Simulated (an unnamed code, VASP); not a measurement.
Two plane-wave programs on SnO

```
Sn O
1.0
     3.77039    0.00000    0.00000
     0.00000    3.77039   -0.18852
     0.00000   -0.22817    4.56337
Sn O
2 2
Direct
  0.00000 0.50000 0.25326
  0.50000 0.00000 0.74674
  0.00000 0.00000 0.00000
  0.50000 0.50000 0.00000
```

Change from the starting cell: strain -0.1000 x Voigt [0, 0, 0, 1, 0, 0], atoms carried along.

Alike in both runs: task single point; functional PBEsol; dispersion D3(BJ); k mesh 12 × 12 × 10; occupations gaussian, width 0.15 eV; no spin polarisation.

|  | VASP | unnamed code |
| --- | --- | --- |
| version | VASP 6.6.1 | unnamed code |
| potentials or method | VASP PAW PBE potentials, release 64 (Sn_d, O) | scalar-relativistic, plane waves, PAW |
| plane-wave cutoff (eV) | 600 | 420 |
| valence electrons in the cell | 40 | 40 |

|  | VASP | unnamed code | unnamed code less VASP |
| --- | --- | --- | --- |
| gap on the k mesh at the Fermi level (eV) | none | none | - |
| pressure (GPa) | 1.5 | 1.3 | -0.23 |
| traceless stress, the component that is largest in VASP (GPa) | 6.64 | 6.51 | -0.128 |
| rms of the force components (eV/Å) | 0.338 | 0.315 | -0.0230 |

VASP's potentials were made for PBE, not for PBEsol. Atom by atom the forces differ by 0.037 eV/Å (rms over components). A gap of «none» marks a metal or a gap that the smearing closes.

How long it took:

- unnamed code: 20 s of wall time on 1 thread of an Intel Xeon 6975P-C (Granite Rapids), started by `dft run input.yaml --threads 1 --pin off --max-ram 2560MiB --backend cpu --events-out ev --progress --plain --runs-dir out`.

Each time is that of a single run on a shared host, so it is rough. A run may also have computed things that aren't shown. The unnamed code was a development build. These times show the scale of the cost.
